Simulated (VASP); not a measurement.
Write the native input for VASP 6.6.1 that does the following.

* Task: single point
* Functional: PBE
* Potentials or basis: VASP PAW PBE potentials, release 64 (Rh_pv)
* Cutoff: 500 eV
* k mesh: 18 × 18 × 18
* Occupations: gaussian, width 0.1 eV
* Spin: no spin polarisation
* Dipole correction: no
* Further INCAR settings: ALGO = Normal; EDIFF = 1e-06; NBANDS = 14

The structure of Rh lies in POSCAR:

```
Rh
1.0
    0.0000000000      1.9524742645      1.9524742645
    1.9524742645      0.0000000000      1.9524742645
    1.9524742645      1.9524742645      0.0000000000
Rh
1
Direct
    0.0000000000      0.0000000000      0.0000000000
```

The input as run:

INCAR

```
PREC = Accurate ; ENCUT = 500
EDIFF = 1E-6 ; ISMEAR = 0
SIGMA = 0.1 ; LREAL = F
LASPH = T ; NELM = 120
ALGO = Normal ; ISIF = 2
LWAVE = F ; LCHARG = T
GGA = PE ; LELF = T
LVHAR = T ; NBANDS = 14
GGA_COMPAT = F
```

KPOINTS

```
Automatic mesh
0
Gamma
  18 18 18
```

Potentials or basis: VASP PAW PBE potentials, release 64 (Rh_pv).

The run is started by

```bash
$ cat potpaw_PBE.64/Rh_pv/POTCAR > POTCAR
$ mpirun -np 1 vasp_std > vasp.out
```

Results of the run:

The pressure is -12.8 GPa. The band gap on the k mesh is zero (an odd number of electrons rules out a gap without spin polarisation).

Caveat: the cell stands under tension.

Wall time 14 s on 1 thread of AMD EPYC 9R45 96-Core Processor (Zen 5) (shared host), peak memory 0.12 GiB.
